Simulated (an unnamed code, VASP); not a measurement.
One calculation of Ca, two programs

The input INCAR:

```
PREC     = Accurate       # precision mode
ENCUT    = 520            # plane-wave cutoff, eV
EDIFF    = 1E-6           # SCF threshold, eV
ISMEAR   = -1             # smearing method
SIGMA    = 0.1            # smearing width, eV
LREAL    = False          # projectors in reciprocal space
LASPH    = True           # aspherical terms in the spheres
NELM     = 80             # most SCF steps
ALGO     = Normal         # electronic algorithm
ISIF     = 2              # what is computed and relaxed
LWAVE    = False          # write WAVECAR
LCHARG   = False          # write CHGCAR
LDIPOL   = True         
IDIPOL   = 3            
DIPOL    = 0.5 0.5 0.500
GGA      = PE             # functional
NBANDS   = 33             # bands
```

KPOINTS

```
regular mesh
0
Gamma
  11 11 1
```

The input POSCAR:

```
Ca
1.0
    3.9070577562      0.0000000000      0.0000000000
   -1.9535288781      3.3836112709      0.0000000000
    0.0000000000      0.0000000000     32.7604000000
Ca
5
Direct
    0.8333333330      0.1666666670      0.3052466212
    0.1666666670      0.8333333330      0.4026233103
    0.5000000000      0.5000000000      0.5000000000
    0.8333333330      0.1666666670      0.5973766897
    0.1666666670      0.8333333330      0.6947533788
```

Input for the unnamed code:

```yaml
crystal:
  lattice:
    - [3.9070577562, 0.0, 0.0]
    - [-1.9535288781, 3.3836112709, 0.0]
    - [0.0, 0.0, 32.7604]
  atoms:
    - { symbol: Ca, position: [0.833333333, 0.166666667, 0.3052466212] }
    - { symbol: Ca, position: [0.166666667, 0.833333333, 0.4026233103] }
    - { symbol: Ca, position: [0.5, 0.5, 0.5] }
    - { symbol: Ca, position: [0.833333333, 0.166666667, 0.5973766897] }
    - { symbol: Ca, position: [0.166666667, 0.833333333, 0.6947533788] }
kpoints:
  mp_grid: { grid: [11, 11, 1] }
scf:
  occupations: { method: fermi_dirac, width: 0.1 }
hamiltonian:
  xc: pbe
  pseudopotentials: { kind: paw }
output:
  forces: true
  stress: true
  eigenvalues: true
  populations: true
efield:
  axis: 3
  amplitude: 0
  dipole_correction: true
```

Alike in both runs: task single point; functional PBE; k mesh 11 × 11 × 1; occupations fermi-dirac, width 0.1 eV; no spin polarisation.

|  | VASP | unnamed code |
| --- | --- | --- |
| version | VASP 6.6.1 | unnamed code |
| potentials or method | VASP PAW PBE potentials, release 64 (Ca_sv) | PAW with the unnamed code's default frozen-core files, scalar-relativistic |
| plane-wave cutoff (eV) | 520 | 420 |
| valence electrons in the cell | 50 | 50 |

VASP gave:

```
rms of the force components (eV/Å) : 0.034
```

Which values does the unnamed code return?

rms of the force components (eV/Å): 0.035.

Atom by atom the forces differ by 0.001 eV/Å (rms over components).

Time and hardware:

|  | unnamed code | VASP |
| --- | --- | --- |
| wall time | 11 s | not given |
| run on | 2 threads | 1 core |
| processor | Intel Xeon Platinum 8375C (Ice Lake) | virtual AMD Turin |
| launch command | `dft run input.yaml --threads 2 --pin off --max-ram 5120MiB --backend cpu --events-out ev --progress --plain --runs-dir out` | `mpirun -np 1 vasp_std > vasp.out` |

Each run was timed once on a shared host, so it is rough. A run may also have computed things that aren't shown. The unnamed code was a development build. These times show the scale of the cost.
